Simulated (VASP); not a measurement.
**InPd: single point with PBE**

The system is InPd.

```xyz
2
Lattice="3.4209 0.0000 0.0000 0.0000 3.4209 0.0000 0.0000 0.0000 3.0739" Properties=species:S:1:pos:R:3 pbc="T T T"
In   -0.0921    0.0000    0.0000
Pd    1.8098    1.7105    1.5369
```

This cell differs from its parent crystal: atoms displaced along a vibrational mode, the cell strained.

* Program: VASP 6.6.1
* Task: single point
* Functional: PBE
* Potentials or basis: VASP PAW PBE potentials, release 64 (In_d, Pd)
* Cutoff: 520 eV
* k mesh: 14 × 14 × 14
* Occupations: gaussian, width 0.15 eV
* Spin: no spin polarisation

| Property | Result |
| --- | --- |
| Pressure | 2.4 GPa |
| Largest force | 0.729 eV/Å |
| Band gap on the k mesh | zero (an odd number of electrons rules out a gap without spin polarisation) |

Forces in eV/Å, atoms in the order of the input:
```
In   0.729  0.000  0.000
Pd  -0.729  0.000  0.000
```

Stress tensor (GPa, compression positive):
```
0.21 0.00 0.00
0.00 1.60 0.00
0.00 0.00 5.40
```

Levels at points of the mesh, in eV from the Fermi level:
```
           k point  band 10  band 11  band 12  band 13  band 14  band 15
(0.00, 0.00, 0.00)    -2.16    -2.15     3.21     3.36     6.25     7.99
(0.50, 0.00, 0.00)    -2.76    -2.21    -1.45     8.01     8.91     9.58
(0.00, 0.50, 0.00)    -2.79    -2.18    -1.51     7.49     9.09     9.67
(0.50, 0.50, 0.00)    -2.44    -2.40    -1.94     0.85     1.64    10.91
(0.00, 0.00, 0.50)    -3.35    -2.47    -0.46     8.38     9.19     9.54
(0.50, 0.00, 0.50)    -2.24    -1.80    -1.61     1.45     2.81     8.71
(0.00, 0.50, 0.50)    -2.19    -1.69    -1.64     1.45     2.84     8.80
(0.50, 0.50, 0.50)    -1.51    -0.07     2.99     3.43     3.81     4.23
```

Run time: 2.7 min on 1 thread of Oxide Virtual Turin-like Processor, with other jobs on the host, peak memory 0.4 GiB.

Caveat: the cell differs from its parent crystal (atoms displaced along a vibrational mode, the cell strained); the stress differs along the axes, from 0 to 5 GPa; spin-orbit coupling is left out, which moves the levels of the heavy elements.
